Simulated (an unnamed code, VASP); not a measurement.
# Two plane-wave programs on Al2O3

The input INCAR:

```
PREC = Accurate ; ENCUT = 520
EDIFF = 1E-6 ; ISMEAR = 0
SIGMA = 0.05 ; LREAL = False
LASPH = True ; NELM = 100
ALGO = Normal ; ISIF = 2
LWAVE = False ; LCHARG = False
GGA = PS ; NBANDS = 35
```

Contents of KPOINTS:

```
Automatic mesh
0
Gamma
  6 6 6
```

File POSCAR:

```
Al2O3
1.0
    2.4421693582      1.4099871363      4.1427332879
   -2.4421693582      1.4099871363      4.1427332879
    0.0000000000     -2.8199742727      4.1427332879
Al O
4 6
Direct
    0.8635618459      0.8635618459      0.8635618459
    0.6364381541      0.6364381541      0.6364381541
    0.1364381541      0.1364381541      0.1364381541
    0.3635618459      0.3635618459      0.3635618459
    0.0558571577      0.4441428423      0.7500000000
    0.7500000000      0.0558571577      0.4441428423
    0.4441428423      0.7500000000      0.0558571577
    0.9441428423      0.5558571577      0.2500000000
    0.2500000000      0.9441428423      0.5558571577
    0.5558571577      0.2500000000      0.9441428423
```

Input for the unnamed code:

```yaml
crystal:
  lattice:
    - [2.4421693582, 1.4099871363, 4.1427332879]
    - [-2.4421693582, 1.4099871363, 4.1427332879]
    - [0.0, -2.8199742727, 4.1427332879]
  atoms:
    - { symbol: Al, position: [0.8635618459, 0.8635618459, 0.8635618459] }
    - { symbol: Al, position: [0.6364381541, 0.6364381541, 0.6364381541] }
    - { symbol: Al, position: [0.1364381541, 0.1364381541, 0.1364381541] }
    - { symbol: Al, position: [0.3635618459, 0.3635618459, 0.3635618459] }
    - { symbol: O, position: [0.0558571577, 0.4441428423, 0.75] }
    - { symbol: O, position: [0.75, 0.0558571577, 0.4441428423] }
    - { symbol: O, position: [0.4441428423, 0.75, 0.0558571577] }
    - { symbol: O, position: [0.9441428423, 0.5558571577, 0.25] }
    - { symbol: O, position: [0.25, 0.9441428423, 0.5558571577] }
    - { symbol: O, position: [0.5558571577, 0.25, 0.9441428423] }
basis:
  ecutwfc: 520.0
kpoints:
  mp_grid: { grid: [6, 6, 6] }
hamiltonian:
  xc: pbesol
  pseudopotentials: { kind: paw, paw: { folder: soft_1 } }
scf:
  occupations: { method: gaussian, width: 0.05 }
output:
  forces: true
  stress: true
  eigenvalues: true
```

Alike in both runs: task single point; functional PBEsol; k mesh 6 × 6 × 6; occupations gaussian, width 0.05 eV; no spin polarisation.

|  | VASP | unnamed code |
| --- | --- | --- |
| version | VASP 6.6.1 | unnamed code |
| potentials or method | VASP PAW PBE potentials, release 64 (Al, O) | scalar-relativistic, plane waves, PAW |
| plane-wave cutoff (eV) | 520 | 520 |
| valence electrons in the cell | 48 | 48 |

```csv
,VASP,unnamed code,unnamed code less VASP
gap on the k mesh at the Fermi level (eV),4.99,4.99,-0.005
least direct gap on the mesh (eV),4.99,4.99,-0.005
pressure (GPa),1.1,1.0,-0.10
"traceless stress, the component that is largest in VASP (GPa)",9.37,9.51,+0.136
rms of the force components (eV/Å),0.671,0.664,-0.0063
```

VASP's potentials were made for PBE, not for PBEsol, and the unnamed code warns of the same on its side. Atom by atom the forces differ by 0.007 eV/Å (rms over components). The functional is the same, so the differences come from potentials, cutoffs and numerics.

Cost of the runs:

- unnamed code: 7.4 s of wall time on 2 threads of an Arm Neoverse N1, started by `dft run input.yaml --threads 2 --pin off --max-ram 4096MiB --backend cpu --events-out ev --progress --plain --runs-dir out`.

Each run was timed once on a host shared with other jobs, which can slow it. A time includes anything else that the run computed. The unnamed code was a development build. These times show the scale of the cost.
